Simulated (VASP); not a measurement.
# Si2MoAs4 in VASP: relaxation of cell and atoms with PBE

Aim: the relaxation of cell and atoms of Si2MoAs4 with PBE.

Everything below comes from runs of VASP 6.6.1. Logs are shortened: lines on timing, memory, paths and dates and some standing lists are left out, and cuts for length are marked.

## (1) The cell of the first run

The cell holds a slab with vacuum, 7 atoms: a = 3.751 Å, b = 3.751 Å, c = 26.000 Å, α = 90.00°, β = 90.00°, γ = 120.00°.

## (2) Relaxation of cell and atoms, PBE

Input file INCAR:

```
SYSTEM = Si2MoAs4
PREC = Accurate
ENCUT = 500
EDIFF = 1E-7
ISMEAR = -1
SIGMA = 0.02
LREAL = .False.
LASPH = .True.
NELM = 120
ALGO = Normal
ISIF = 3
LWAVE = .False.
LCHARG = .False.
LDIPOL = .True.
IDIPOL = 3
DIPOL = 0.5 0.5 0.500
GGA = PE
IBRION = 2
NSW = 80
EDIFFG = -0.005
GGA_COMPAT = .False.
NELMIN = 4
NELMDL = -8
```

Input file KPOINTS:

```
Automatic mesh
0
Gamma
  12 12 1
  0 0 0
```

Input file POSCAR:

```
Si2MoAs4
1.0
    3.7514251000      0.0000000000      0.0000000000
   -1.8757125500      3.2488294370      0.0000000000
    0.0000000000      0.0000000000     26.0000000000
Mo As Si
1 4 2
Direct
    0.0000000000      0.0000000000      0.5000000000
    0.3333333333      0.6666666667      0.5673655538
    0.3333333333      0.6666666667      0.4326344462
    0.6666666667      0.3333333333      0.6816059636
    0.6666666667      0.3333333333      0.3183940364
    0.3333333333      0.6666666667      0.6548578615
    0.3333333333      0.6666666667      0.3451421385
```

Potentials or basis: VASP PAW PBE potentials, release 64 (Mo_sv, As, Si).

Started as:

```sh
cat potpaw_PBE.64/Mo_sv/POTCAR potpaw_PBE.64/As/POTCAR potpaw_PBE.64/Si/POTCAR > POTCAR
mpirun -np 1 vasp_std > vasp.out
```

OUTCAR:

```text
SYSTEM = Si2MoAs4
   PREC = Accurate
   ENCUT = 500
   EDIFF = 1E-7
   ISMEAR = -1
   LREAL = .False.
   LASPH = .True.
   NELM = 120
   ISIF = 3
   GGA = PE
   IBRION = 2
   NSW = 80
   EDIFFG = -0.005
   NELMIN = 4
   NELMDL = -8

 ion  position               nearest neighbor table
   1  0.000  0.000  0.500-   2 2.79   3 2.79   2 2.79   3 2.79   2 2.79   3 2.79
   2  0.333  0.667  0.567-   6 2.27   1 2.79   1 2.79   1 2.79
   3  0.333  0.667  0.433-   7 2.27   1 2.79   1 2.79   1 2.79
   4  0.667  0.333  0.682-   6 2.27   6 2.27   6 2.27
   5  0.667  0.333  0.318-   7 2.27   7 2.27   7 2.27
   6  0.333  0.667  0.655-   4 2.27   4 2.27   2 2.27   4 2.27
   7  0.333  0.667  0.345-   5 2.27   5 2.27   3 2.27   5 2.27

  LATTYP: Found a hexagonal cell.
 ALAT       =     3.7514251000
 C/A-ratio  =     6.9306994827

  Lattice vectors:

 A1 = (   3.7514251000,   0.0000000000,   0.0000000000)
 A2 = (  -1.8757125500,   3.2488294370,   0.0000000000)
 A3 = (   0.0000000000,   0.0000000000,  26.0000000000)

Analysis of symmetry for initial positions (statically):
=====================================================================
 Subroutine PRICEL returns:
 Original cell was already a primitive cell.

 Routine SETGRP: Setting up the symmetry group for a
 hexagonal supercell.

 Subroutine GETGRP returns: Found 12 space group operations
 (whereof 12 operations were pure point group operations)
 out of a pool of 24 trial point group operations.

The static configuration has the point symmetry D_3h.

Analysis of symmetry for dynamics (positions and initial velocities):
=====================================================================
 Subroutine PRICEL returns:
 Original cell was already a primitive cell.

 Routine SETGRP: Setting up the symmetry group for a
 hexagonal supercell.

 Subroutine GETGRP returns: Found 12 space group operations
 (whereof 12 operations were pure point group operations)
 out of a pool of 24 trial point group operations.

The dynamic configuration has the point symmetry D_3h.

 Subroutine INISYM returns: Found 12 space group operations
 (whereof 12 operations are pure point group operations),
 and found     1 'primitive' translations

----------------------------------------------------------------------------------------

                                     Primitive cell

  volume of cell :     316.8812

  direct lattice vectors                    reciprocal lattice vectors
     3.751425100  0.000000000  0.000000000     0.266565365  0.153901585  0.000000000
    -1.875712550  3.248829437  0.000000000     0.000000000  0.307803170  0.000000000
     0.000000000  0.000000000 26.000000000     0.000000000  0.000000000  0.038461538

  length of vectors
     3.751425100  3.751425100 26.000000000     0.307803170  0.307803170  0.038461538

  position of ions in fractional coordinates (direct lattice)
     0.000000000  0.000000000  0.500000000
     0.333333333  0.666666667  0.567365554
     0.333333333  0.666666667  0.432634446
     0.666666667  0.333333333  0.681605964
     0.666666667  0.333333333  0.318394036
     0.333333333  0.666666667  0.654857861
     0.333333333  0.666666667  0.345142139

  ion indices of the primitive-cell ions
   primitive index   ion index
                 1           1
                 2           2
                 3           3
                 4           4
                 5           5
                 6           6
                 7           7

----------------------------------------------------------------------------------------

 KPOINTS: Automatic mesh

Automatic generation of k-mesh.
 Grid dimensions read from file:
 generate k-points for:   12   12    1

 Generating k-lattice:

  Cartesian coordinates                     Fractional coordinates (reciprocal lattice)
     0.022213780  0.012825132  0.000000000     0.083333333 -0.000000000  0.000000000
     0.000000000  0.025650264  0.000000000     0.000000000  0.083333333  0.000000000
     0.000000000  0.000000000  0.038461538     0.000000000  0.000000000  1.000000000

  Length of vectors
     0.025650264  0.025650264  0.038461538

  Shift w.r.t. Gamma in fractional coordinates (k-lattice)
     0.000000000  0.000000000  0.000000000

 Subroutine IBZKPT returns following result:
 ===========================================

 Found     19 irreducible k-points:

 Following reciprocal coordinates:
            Coordinates               Weight
  0.000000  0.000000  0.000000      1.000000
  0.083333 -0.000000  0.000000      6.000000
  0.166667  0.000000  0.000000      6.000000
  0.250000 -0.000000  0.000000      6.000000
  0.333333 -0.000000  0.000000      6.000000
  0.416667 -0.000000  0.000000      6.000000
[... 11 lines left out ...]
  0.333333  0.250000  0.000000     12.000000
  0.333333  0.333333  0.000000      2.000000
   k-points           NKPTS =     19   k-points in BZ     NKDIM =     19   number of bands    NBANDS=     25
   number of dos      NEDOS =    301   number of ions     NIONS =      7
   total plane-waves  NPLWV = 150528
   dimension x,y,z NGX =    28 NGY =   28 NGZ =  192
   dimension x,y,z NGXF=    56 NGYF=   56 NGZF=  384
   ions per type =               1   4   2
   NGX,Y,Z   is equivalent  to a cutoff of  12.41, 12.41, 12.28 a.u.
   NGXF,Y,Z  is equivalent  to a cutoff of  24.82, 24.82, 24.55 a.u.
 SYSTEM =  Si2MoAs4
   PREC   = accura    normal or accurate (medium, high low for compatibility)
   ISTART =      0    job   : 0-new  1-cont  2-samecut
   ICHARG =      2    charge: 1-file 2-atom 10-const
   ISPIN  =      1    spin polarized calculation?
   LNONCOLLINEAR =      F non collinear calculations
   LSORBIT =      F    spin-orbit coupling
   LASPH  =      T    aspherical Exc in radial PAW
   ENCUT  =  500.0 eV  36.75 Ry    6.06 a.u.   6.84  6.84 47.40*2*pi/ulx,y,z
   NELM   =    120;   NELMIN=  4; NELMDL= -8     # of ELM steps
   EDIFF  = 0.1E-06   stopping-criterion for ELM
   LREAL  =      F    real-space projection
   EDIFFG = -.5E-02   stopping-criterion for IOM
   NSW    =     80    number of steps for IOM
   IBRION =      2    ionic relax: 0-MD 1-quasi-New 2-CG
   NFREE  =      1    steps in history (QN), initial steepest desc. (CG)
   ISIF   =      3    stress and relaxation
   ISYM   =      2    0-nonsym 1-usesym 2-fastsym
   POTIM  = 0.5000    time-step for ionic-motion
   TEBEG  =    0.0;   TEEND  =   0.0 temperature during run
   PSTRESS=    0.0 pullay stress
   NELECT =      42.0000    total number of electrons
   NUPDOWN=      -1.0000    fix difference up-down
   EMIN   =  10.00;   EMAX   =-10.00  energy-range for DOS
   EFERMI =   0.00;   METHOD = LEGACY
   ISMEAR =    -1;   SIGMA  =   0.02  broadening in eV -4-tet -1-fermi 0-gaus
   EFERMI_NEDOS =   21; number of points for ismear=-14 and -15
   IALGO  =     38    algorithm
   IMIX   =      4    mixing-type and parameters
     AMIX     =   0.40;   BMIX     =  1.00
     AMIX_MAG =   1.60;   BMIX_MAG =  1.00
  volume/ion in A,a.u.               =      45.27       305.49
  Fermi-wavevector in a.u.,A,eV,Ry     =   0.834691  1.577337  9.479303  0.696709
  Thomas-Fermi vector in A             =   1.948125
   LORBIT       =      0    0 simple, 1 ext, 2 COOP (PROOUT), +10 PAW based schemes
   GGA     = PE    functional components
   LHFCALC =     F    Hartree Fock is set to
   AEXX    =    0.0000 exact exchange contribution
   IVDW    =     0    specifies the selected vdW correction
   LEPSILON=     F    determine dielectric tensor
   LRPA    =     F    only Hartree local field effects (RPA)
 conjugate gradient relaxation of ions
 non-spin polarized calculation
  energy-cutoff  :      500.00
  volume of cell :      316.88
 maximum number of plane-waves:      8086
 NGX is ok and might be reduce to    28
   NGX = 13   NGY = 13   NGZ = 95

--------------------------------------- Ionic step        1  -------------------------------------------

 number of electron      42.0000000 magnetization

 Free energy of the ion-electron system (eV)
  ---------------------------------------------------
  ext. energy  EPLUGINS =         0.00000000
  ---------------------------------------------------
  free energy    TOTEN  =       -38.82239934 eV

  energy without entropy =      -38.81897813  energy(sigma->0) =      -38.82068874

------------------------ aborting loop because EDIFF is reached ----------------------------------------

  FORCE on cell =-STRESS in cart. coord.  units (eV):
  Direction    XX          YY          ZZ          XY          YZ          ZX
  --------------------------------------------------------------------------------------
  -------------------------------------------------------------------------------------
  Total       -2.3615673     -2.3615673     -1.6926487      0.0000000      0.0000000      0.0000000
  in kB      -11.9402763    -11.9402763     -8.5581691      0.0000000      0.0000000      0.0000000
  external PRESSURE =     -10.8129072 kB  Pullay stress =       0.0000000 kB
[... 104 lines left out ...]
  FREE ENERGIE OF THE ION-ELECTRON SYSTEM (eV)
  ---------------------------------------------------
  free  energy   TOTEN  =       -40.9665399344 eV

  energy  without entropy=      -40.9665366109  energy(sigma->0) =      -40.96653827

[... ionic steps 4 to 7 ...]

--------------------------------------- Ionic step        8  -------------------------------------------

 number of electron      42.0000002 magnetization

 dipolmoment           0.000000      0.000000      0.000000 electrons x Angstroem

------------------------ aborting loop because EDIFF is reached ----------------------------------------

  FORCE on cell =-STRESS in cart. coord.  units (eV):
  Direction    XX          YY          ZZ          XY          YZ          ZX
  --------------------------------------------------------------------------------------
  -------------------------------------------------------------------------------------
  Total        0.0306039      0.0306039     -0.1882577      0.0000000      0.0000000      0.0000000
  in kB        0.1660214      0.1660214     -1.0212676      0.0000000      0.0000000      0.0000000
  external PRESSURE =      -0.2297416 kB  Pullay stress =       0.0000000 kB
[... 63 lines left out ...]
  FREE ENERGIE OF THE ION-ELECTRON SYSTEM (eV)
  ---------------------------------------------------
  free  energy   TOTEN  =       -41.1673687674 eV

  energy  without entropy=      -41.1673687620  energy(sigma->0) =      -41.16736876

 dipolmoment          -0.000000      0.000000     -0.000000 electrons x Angstroem

--------------------------------------- Ionic step       10  -------------------------------------------

 number of electron      42.0000002 magnetization

 dipolmoment           0.000000     -0.000000      0.000000 electrons x Angstroem

 Free energy of the ion-electron system (eV)
  ---------------------------------------------------
  ext. energy  EPLUGINS =         0.00000000
  ---------------------------------------------------
  free energy    TOTEN  =       -41.16740088 eV

  energy without entropy =      -41.16740087  energy(sigma->0) =      -41.16740088

 E-fermi :   0.6263     XC(G=0):  -5.3727

 val. band max:        0.3261193838   @ k =   0.3333   0.3333   0.0000
 cond. band min:       0.9266554575   @ k =   0.3333   0.3333   0.0000
 fundamental gap:      0.6005360737
 Fermi energy:         0.6263261169

 k-point     1 :       0.0000    0.0000    0.0000
  band No.  band energies     occupation
      1     -60.4396      2.00000
      2     -34.5551      2.00000
      3     -34.5551      2.00000
      4     -34.4581      2.00000
      5     -13.1084      2.00000
      6     -13.0418      2.00000
[... 521 lines left out ...]
     24       2.2540      0.00000
     25       2.6634      0.00000

------------------------ aborting loop because EDIFF is reached ----------------------------------------

 vacuum level on the upper side and lower side of the slab       (xc-potential included)        -0.011        -0.011

  FORCE on cell =-STRESS in cart. coord.  units (eV):
  Direction    XX          YY          ZZ          XY          YZ          ZX
  --------------------------------------------------------------------------------------
  -------------------------------------------------------------------------------------
  Total       -0.0022585     -0.0022585     -0.0058562      0.0000000      0.0000000      0.0000000
  in kB       -0.0122586     -0.0122586     -0.0317859      0.0000000      0.0000000      0.0000000
  external PRESSURE =      -0.0187677 kB  Pullay stress =       0.0000000 kB

 VOLUME and BASIS-vectors are now :
 -----------------------------------------------------------------------------
  energy-cutoff  :      500.00
  volume of cell :      295.18
      direct lattice vectors                 reciprocal lattice vectors
     3.620392257 -0.000000000  0.000000000     0.276213164  0.159471745 -0.000000000
    -1.810196128  3.135351666 -0.000000000     0.000000000  0.318943489  0.000000000
     0.000000000 -0.000000000 26.004595442    -0.000000000  0.000000000  0.038454742
[... 13 lines left out ...]
  FREE ENERGIE OF THE ION-ELECTRON SYSTEM (eV)
  ---------------------------------------------------
  free  energy   TOTEN  =       -41.1674008783 eV

  energy  without entropy=      -41.1674008729  energy(sigma->0) =      -41.16740088

 reached required accuracy - stopping structural energy minimisation

 vacuum level on the upper side and lower side of the slab         5.154         5.154
```

It took 28 min on 1 thread of Intel Xeon 8259CL, shared host; peak memory 0.51 GiB.

Results:

```yaml
Free_energy: -41.1674 eV
Relaxed_cell: a = 3.620 Å, b = 3.620 Å, c = 26.005 Å, α = 90.00°, β = 90.00°, γ = 120.00°
Space_group_after_relaxing_to_0.1_Å: P-6m2 (No. 187)
Energy_gained_by_relaxing: 335.0 meV/atom
Ionic_steps: 10
Band_gap_on_the_k_mesh: 0.60 eV
```

The path:
| step | energy change (eV) | largest force (eV/Å) | pressure (GPa) | volume (Å³) |
| --- | --- | --- | --- | --- |
| 1 | 0.0000 | 3.7856 | -1.08 | 316.88 |
| 2 | -1.7885 | 1.8763 | -0.19 | 303.07 |
| 3 | -2.1441 | 1.3631 | 1.14 | 294.59 |
| 4 | -2.1780 | 1.1567 | -1.64 | 305.25 |
| 5 | -2.3025 | 0.5977 | -0.44 | 300.24 |
| 6 | -2.3434 | 0.0818 | -0.02 | 295.49 |
| 7 | -2.3443 | 0.0998 | 0.06 | 294.71 |
| 8 | -2.3448 | 0.0371 | -0.02 | 295.34 |
| 9 | -2.3450 | 0.0160 | 0.00 | 295.15 |
| 10 | -2.3450 | 0.0014 | 0.00 | 295.18 |

Final structure:
```
Mo As Si
1.0
     3.62039    0.00000    0.00000
    -1.81020    3.13535    0.00000
     0.00000    0.00000   26.00460
Mo As Si
1 4 2
Direct
  0.00000 0.00000 0.50000
  0.33333 0.66667 0.55749
  0.33333 0.66667 0.44251
  0.66667 0.33333 0.69113
  0.66667 0.33333 0.30887
  0.33333 0.66667 0.64816
  0.33333 0.66667 0.35184
```

Caveat: the relaxation moved the vacuum too, so the length across it says nothing of the material.
